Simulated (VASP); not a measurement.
## Tl15Pd8 (a cell with a defect): single point with PBE

System: Tl15Pd8 (a cell with a defect).

```
Pd Tl
1.0
    -6.76268    6.76268    5.79141
     6.76268   -6.76268    5.79141
     3.38134    3.38134   -2.89570
Pd Tl
8 15
Direct
  0.11602 0.11802 0.97029
  0.37028 0.36946 0.96362
  0.12863 0.62899 0.01699
  0.37451 0.87292 0.00369
  0.63162 0.12463 0.04268
  0.89504 0.37959 0.04862
  0.61957 0.62260 0.97224
  0.87283 0.87195 0.98618
  0.35105 0.09652 0.87973
  0.07665 0.16402 0.48048
  0.17445 0.41877 0.15921
  0.40986 0.33633 0.46939
  0.32614 0.57953 0.80995
  0.08408 0.67072 0.51654
  0.17918 0.92968 0.19733
  0.42692 0.84479 0.51207
  0.82532 0.07807 0.82779
  0.59624 0.22494 0.63910
  0.90555 0.33461 0.52355
  0.83699 0.58553 0.84577
  0.58393 0.65917 0.46904
  0.66594 0.91385 0.17413
  0.91256 0.82291 0.48258
```

```json
{"Program": "VASP 6.6.1", "Task": "single point", "Functional": "PBE", "Potentials or basis": "VASP PAW PBE potentials, release 64 (Pd, Tl_d)", "Cutoff": "400 eV", "k mesh": "2 × 2 × 3", "Occupations": "fermi-dirac, width 0.05 eV", "Spin": "no spin polarisation"}
```

```
Pressure               : 2.6 GPa
Largest force          : 0.589 eV/Å
Band gap on the k mesh : zero (an odd number of electrons rules out a gap without spin polarisation)
```

Forces on the atoms (eV/Å):
```
Pd   0.022  0.029  0.008
Pd   0.079  0.001 -0.022
Pd   0.027 -0.002  0.010
Pd   0.048  0.007  0.016
Pd   0.069 -0.014  0.016
Pd   0.026 -0.061 -0.004
Pd   0.043 -0.021  0.003
Pd   0.010  0.015 -0.004
Tl   0.040  0.003  0.084
Tl   0.005  0.007 -0.011
Tl   0.030  0.006 -0.029
Tl   0.068  0.062 -0.016
Tl   0.032 -0.001  0.002
Tl   0.025 -0.002  0.005
Tl  -0.006 -0.023 -0.016
Tl  -0.002  0.030 -0.033
Tl   0.013  0.014  0.002
Tl  -0.577 -0.118 -0.014
Tl  -0.016  0.020  0.076
Tl   0.024  0.025 -0.099
Tl  -0.010  0.020  0.000
Tl   0.029 -0.003  0.021
Tl   0.020  0.005  0.004
```

Stress tensor (GPa, compression positive):
```
2.62 0.26 0.39
0.26 3.30 0.31
0.39 0.31 1.79
```

Levels at points of the mesh, in eV from the Fermi level:
| k point | band 134 | band 135 | band 136 | band 137 | band 138 | band 139 | band 140 | band 141 |
| --- | --- | --- | --- | --- | --- | --- | --- | --- |
| (0.00, 0.00, 0.00) | -1.13 | -1.06 | -0.32 | -0.12 | -0.11 | 0.00 | 0.12 | 0.31 |
| (0.50, 0.00, 0.00) | -1.05 | -0.91 | -0.65 | -0.33 | 0.16 | 0.19 | 0.33 | 0.37 |
| (0.00, 0.50, 0.00) | -1.02 | -1.00 | -0.66 | -0.50 | 0.12 | 0.20 | 0.36 | 0.42 |
| (0.50, 0.50, 0.00) | -0.83 | -0.72 | -0.57 | -0.49 | -0.28 | -0.06 | 0.24 | 0.62 |

Wall time 23 min on 1 thread of Intel Xeon 8259CL (shared host), peak memory 0.71 GiB.

Caveat: the k points lie up to 0.42 Å⁻¹ apart, too coarse for converged energies and pressures of a metal; spin-orbit coupling is left out, which moves the levels of the heavy elements.
